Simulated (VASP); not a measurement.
# TmSb2Cl2 (P-3m1) in VASP: further runs, part 2 of 3

VASP 6.6.1. Earlier steps stand in the parts before.

## 3. Single point, PBE

This run uses another cell than the first one, of 32.28 Å³/atom.

INCAR

```
ALGO = Normal
EDIFF = 1E-6
ENCUT = 500
GGA = PE
GGA_COMPAT = False
ISIF = 2
ISMEAR = 0
LASPH = True
LCHARG = False
LMAXMIX = 6
LREAL = False
LWAVE = False
NBANDS = 24
NELM = 200
PREC = Accurate
SIGMA = 0.1
```

KPOINTS

```
k-points
0
Gamma
  6 6 2
```

POSCAR

```
TmSb2Cl2
1.0
    4.9147638500      0.0000000000      0.0000000000
   -2.4573819200      4.2563103500      0.0000000000
    0.0000000000      0.0000000000      7.7144734800
Tm Sb Cl
1 2 2
Direct
    0.0000000000      0.0000000000      0.0000000000
    0.3333333300      0.6666666700      0.6459000100
    0.6666666700      0.3333333300      0.3540999900
    0.3333333300      0.6666666700      0.2585000100
    0.6666666700      0.3333333300      0.7414999900
```

Potentials or basis: VASP PAW PBE potentials, release 64 (Tm_3, Sb, Cl), 4f in core.

The run is started by

```
$ cat potpaw_PBE.64/Tm_3/POTCAR potpaw_PBE.64/Sb/POTCAR potpaw_PBE.64/Cl/POTCAR > POTCAR
$ mpirun -np 1 vasp_std > vasp.out
```

OUTCAR:

```text
EDIFF = 1E-6
   ENCUT = 500
   GGA = PE
   ISIF = 2
   ISMEAR = 0
   LASPH = True
   LREAL = False
   NELM = 200
   PREC = Accurate

 ion  position               nearest neighbor table
   1  0.000  0.000  0.000-
   2  0.333  0.667  0.646-   5 2.93   5 2.93   5 2.93   4 2.99   3 3.62   3 3.62   3 3.62
   3  0.667  0.333  0.354-   4 2.93   4 2.93   4 2.93   5 2.99   2 3.62   2 3.62   2 3.62
   4  0.333  0.667  0.259-   3 2.93   3 2.93   3 2.93   2 2.99
   5  0.667  0.333  0.741-   2 2.93   2 2.93   2 2.93   3 2.99

  LATTYP: Found a hexagonal cell.
 ALAT       =     4.9147638500
 C/A-ratio  =     1.5696529305

  Lattice vectors:

 A1 = (   4.9147638500,   0.0000000000,   0.0000000000)
 A2 = (  -2.4573819200,   4.2563103500,   0.0000000000)
 A3 = (   0.0000000000,   0.0000000000,   7.7144734800)

Analysis of symmetry for initial positions (statically):
=====================================================================
 Subroutine PRICEL returns:
 Original cell was already a primitive cell.

 Routine SETGRP: Setting up the symmetry group for a
 hexagonal supercell.

 Subroutine GETGRP returns: Found 12 space group operations
 (whereof 12 operations were pure point group operations)
 out of a pool of 24 trial point group operations.

The static configuration has the point symmetry D_3d.

Analysis of symmetry for dynamics (positions and initial velocities):
=====================================================================
 Subroutine PRICEL returns:
 Original cell was already a primitive cell.

 Routine SETGRP: Setting up the symmetry group for a
 hexagonal supercell.

 Subroutine GETGRP returns: Found 12 space group operations
 (whereof 12 operations were pure point group operations)
 out of a pool of 24 trial point group operations.

The dynamic configuration has the point symmetry D_3d.

 Subroutine INISYM returns: Found 12 space group operations
 (whereof 12 operations are pure point group operations),
 and found     1 'primitive' translations

----------------------------------------------------------------------------------------

                                     Primitive cell

  volume of cell :     161.3772

  direct lattice vectors                    reciprocal lattice vectors
     4.914763850  0.000000000  0.000000000     0.203468576  0.117472637  0.000000000
    -2.457381920  4.256310350  0.000000000     0.000000000  0.234945274  0.000000000
     0.000000000  0.000000000  7.714473480     0.000000000  0.000000000  0.129626475

  length of vectors
     4.914763850  4.914763849  7.714473480     0.234945274  0.234945274  0.129626475

  position of ions in fractional coordinates (direct lattice)
     0.000000000  0.000000000  0.000000000
     0.333333330  0.666666670  0.645900010
     0.666666670  0.333333330  0.354099990
     0.333333330  0.666666670  0.258500010
     0.666666670  0.333333330  0.741499990

  ion indices of the primitive-cell ions
   primitive index   ion index
                 1           1
                 2           2
                 3           3
[... 31 lines left out ...]
  0.000000  0.000000  0.000000      1.000000
  0.166667 -0.000000  0.000000      6.000000
  0.333333 -0.000000  0.000000      6.000000
  0.500000 -0.000000  0.000000      3.000000
  0.166667  0.166667  0.000000      6.000000
  0.333333  0.166667  0.000000     12.000000
  0.333333  0.333333  0.000000      2.000000
  0.000000  0.000000  0.500000      1.000000
  0.166667 -0.000000  0.500000      6.000000
  0.333333 -0.000000  0.500000      6.000000
  0.500000 -0.000000  0.500000      3.000000
  0.166667  0.166667  0.500000      6.000000
  0.333333  0.166667  0.500000     12.000000
  0.333333  0.333333  0.500000      2.000000
   k-points           NKPTS =     14   k-points in BZ     NKDIM =     14   number of bands    NBANDS=     24
   number of dos      NEDOS =    301   number of ions     NIONS =      5
   total plane-waves  NPLWV =  72576
   dimension x,y,z NGX =    36 NGY =   36 NGZ =   56
   dimension x,y,z NGXF=    72 NGYF=   72 NGZF=  112
   ions per type =               1   2   2
   NGX,Y,Z   is equivalent  to a cutoff of  12.18, 12.18, 12.07 a.u.
   NGXF,Y,Z  is equivalent  to a cutoff of  24.35, 24.35, 24.14 a.u.
 SYSTEM =  unknown system
   PREC   = accura    normal or accurate (medium, high low for compatibility)
   ISTART =      0    job   : 0-new  1-cont  2-samecut
   ICHARG =      2    charge: 1-file 2-atom 10-const
   ISPIN  =      1    spin polarized calculation?
   LNONCOLLINEAR =      F non collinear calculations
   LSORBIT =      F    spin-orbit coupling
   LASPH  =      T    aspherical Exc in radial PAW
   ENCUT  =  500.0 eV  36.75 Ry    6.06 a.u.   8.96  8.96 14.07*2*pi/ulx,y,z
   NELM   =    200;   NELMIN=  2; NELMDL= -5     # of ELM steps
   EDIFF  = 0.1E-05   stopping-criterion for ELM
   LREAL  =      F    real-space projection
   EDIFFG = 0.1E-04   stopping-criterion for IOM
   NSW    =      0    number of steps for IOM
   IBRION =     -1    ionic relax: 0-MD 1-quasi-New 2-CG
   NFREE  =      0    steps in history (QN), initial steepest desc. (CG)
   ISIF   =      2    stress and relaxation
   ISYM   =      2    0-nonsym 1-usesym 2-fastsym
   POTIM  = 0.5000    time-step for ionic-motion
   TEBEG  =    0.0;   TEEND  =   0.0 temperature during run
   PSTRESS=    0.0 pullay stress
   NELECT =      33.0000    total number of electrons
   NUPDOWN=      -1.0000    fix difference up-down
   EMIN   =  10.00;   EMAX   =-10.00  energy-range for DOS
   EFERMI =   0.00;   METHOD = LEGACY
   ISMEAR =     0;   SIGMA  =   0.10  broadening in eV -4-tet -1-fermi 0-gaus
   EFERMI_NEDOS =   21; number of points for ismear=-14 and -15
   IALGO  =     38    algorithm
   IMIX   =      4    mixing-type and parameters
     AMIX     =   0.40;   BMIX     =  1.00
     AMIX_MAG =   1.60;   BMIX_MAG =  1.00
  volume/ion in A,a.u.               =      32.28       217.81
  Fermi-wavevector in a.u.,A,eV,Ry     =   0.964492  1.822626 12.656755  0.930245
  Thomas-Fermi vector in A             =   2.094128
   LORBIT       =      0    0 simple, 1 ext, 2 COOP (PROOUT), +10 PAW based schemes
   GGA     = PE    functional components
   LHFCALC =     F    Hartree Fock is set to
   AEXX    =    0.0000 exact exchange contribution
   IVDW    =     0    specifies the selected vdW correction
   LEPSILON=     F    determine dielectric tensor
   LRPA    =     F    only Hartree local field effects (RPA)
 non-spin polarized calculation
 Gauss-broadening in eV      SIGMA  =   0.10
  energy-cutoff  :      500.00
  volume of cell :      161.38
 maximum number of plane-waves:      4128
 NGX is ok and might be reduce to    36
   NGX = 17   NGY = 17   NGZ = 29

 number of electron      33.0000009 magnetization

 Free energy of the ion-electron system (eV)
  ---------------------------------------------------
  ext. energy  EPLUGINS =         0.00000000
  ---------------------------------------------------
  free energy    TOTEN  =       -14.49349850 eV

  energy without entropy =      -14.44714302  energy(sigma->0) =      -14.47032076

 E-fermi :   4.1100     XC(G=0):  -8.7414

 val. band max:        4.1015129139   @ k =   0.1667  -0.0000   0.5000
 cond. band min:       4.1208650932   @ k =   0.3333   0.3333   0.5000
 fundamental gap:      0.0193521794
 Fermi energy:         4.1100412771

 k-point     1 :       0.0000    0.0000    0.0000
  band No.  band energies     occupation
      1     -23.7573      2.00000
      2     -23.7573      2.00000
      3     -23.6823      2.00000
      4     -12.3979      2.00000
      5     -12.2030      2.00000
      6      -5.1690      2.00000
[... 367 lines left out ...]
     23       6.6857      0.00000
     24       6.6857      0.00000

------------------------ aborting loop because EDIFF is reached ----------------------------------------

  FORCE on cell =-STRESS in cart. coord.  units (eV):
  Direction    XX          YY          ZZ          XY          YZ          ZX
  --------------------------------------------------------------------------------------
  -------------------------------------------------------------------------------------
  Total       -1.5950007     -1.5950007     -1.6896273     -0.0000000     -0.0000000     -0.0000000
  in kB      -15.8354071    -15.8354071    -16.7748737     -0.0000000     -0.0000000     -0.0000000
  external PRESSURE =     -16.1485626 kB  Pullay stress =       0.0000000 kB

 VOLUME and BASIS-vectors are now :
 -----------------------------------------------------------------------------
  energy-cutoff  :      500.00
  volume of cell :      161.38
      direct lattice vectors                 reciprocal lattice vectors
     4.914763850  0.000000000  0.000000000     0.203468576  0.117472637  0.000000000
    -2.457381920  4.256310350  0.000000000     0.000000000  0.234945274  0.000000000
     0.000000000  0.000000000  7.714473480     0.000000000  0.000000000  0.129626475

 POSITION                                       TOTAL-FORCE (eV/Angst)
 -----------------------------------------------------------------------------------
      0.00000      0.00000      0.00000        -0.000000      0.000000      0.000000
     -0.00000      2.83754      4.98278        -0.000000      0.000000      0.720598
      2.45738      1.41877      2.73169        -0.000000     -0.000000     -0.720598
     -0.00000      2.83754      1.99419         0.000000      0.000000     -2.089065
      2.45738      1.41877      5.72028         0.000000     -0.000000      2.089065
 -----------------------------------------------------------------------------------
    total drift:                                0.000000      0.000000     -0.000000

  FREE ENERGIE OF THE ION-ELECTRON SYSTEM (eV)
  ---------------------------------------------------
  free  energy   TOTEN  =       -14.4934984972 eV

  energy  without entropy=      -14.4471430231  energy(sigma->0) =      -14.47032076
```

Run time: 25 s. Hardware: 1 thread of Intel Xeon 6975P-C (Granite Rapids), shared host; peak memory 0.27 GiB.

What came out:

```
Free energy            : -14.4935 eV
Pressure               : -1.6 GPa
Largest force          : 2.089 eV/Å
Band gap on the k mesh : zero (an odd number of electrons rules out a gap without spin polarisation)
```

Forces in eV/Å, atoms in the order of the input:
```
Tm   0.000  0.000  0.000
Sb   0.000  0.000  0.721
Sb   0.000  0.000 -0.721
Cl   0.000  0.000 -2.089
Cl   0.000  0.000  2.089
```

Levels at points of the mesh, in eV from the Fermi level:
| k point | band 14 | band 15 | band 16 | band 17 | band 18 | band 19 |
| --- | --- | --- | --- | --- | --- | --- |
| (0.00, 0.00, 0.00) | -0.64 | -0.64 | -0.46 | 0.11 | 0.11 | 0.30 |
| (0.50, 0.00, 0.00) | -1.53 | -0.11 | -0.05 | 0.31 | 0.34 | 1.04 |
| (0.00, 0.00, 0.50) | -1.47 | -0.63 | -0.41 | -0.41 | -0.25 | -0.25 |
| (0.50, 0.00, 0.50) | -1.75 | -1.20 | -0.29 | 0.15 | 0.64 | 1.39 |

Caveat: the k points lie up to 0.41 Å⁻¹ apart, too coarse for converged energies and pressures of a metal; spin-orbit coupling is left out, which moves the levels of the heavy elements; the 4f electrons are frozen in the core, so they carry no moment and show no levels; an odd number of electrons without spin polarisation forces a metal; a magnetic or distorted state may lie lower; the run has no spin polarisation.

[end of part 2 of 3]

The gap in the log of VASP goes by the Fermi energy; the results here count the filled bands.